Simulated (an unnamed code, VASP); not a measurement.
Two plane-wave programs on Ir

```
Ir
1.0
     1.35359    0.78150    2.21036
    -1.35359    0.78150    2.21036
     0.00000   -1.56300    2.21036
Ir
1
Direct
  0.00000 0.00000 0.00000
```

Alike in both runs: functional PBEsol; k mesh 9 × 9 × 9; occupations gaussian, width 0.1 eV; no spin polarisation.

The unnamed code relaxed the structure, and its values are those at the end. VASP's run is a single point on that final structure, the one shown.

```csv
,VASP,unnamed code
version,VASP 6.6.1,unnamed code
potentials or method,"VASP PAW PBE potentials, release 64 (Ir), cutoff 500 eV","scalar-relativistic, plane waves, PAW"
valence electrons in the cell,9,17
```

|  | VASP | unnamed code | unnamed code less VASP |
| --- | --- | --- | --- |
| gap on the k mesh at the Fermi level (eV) | none | none | - |
| pressure (GPa) | 1.0 | 0.0 | -0.97 |

VASP's potentials were made for PBE, not for PBEsol. A gap of «none» marks a metal or a gap that the smearing closes. With one functional, cell and mesh, what is left measures potentials, basis and numerics. VASP's potentials hold 9 valence electrons a cell and the unnamed code's 17, so a difference there can come from the potentials and not from the codes.

Neither program's run includes spin-orbit coupling.
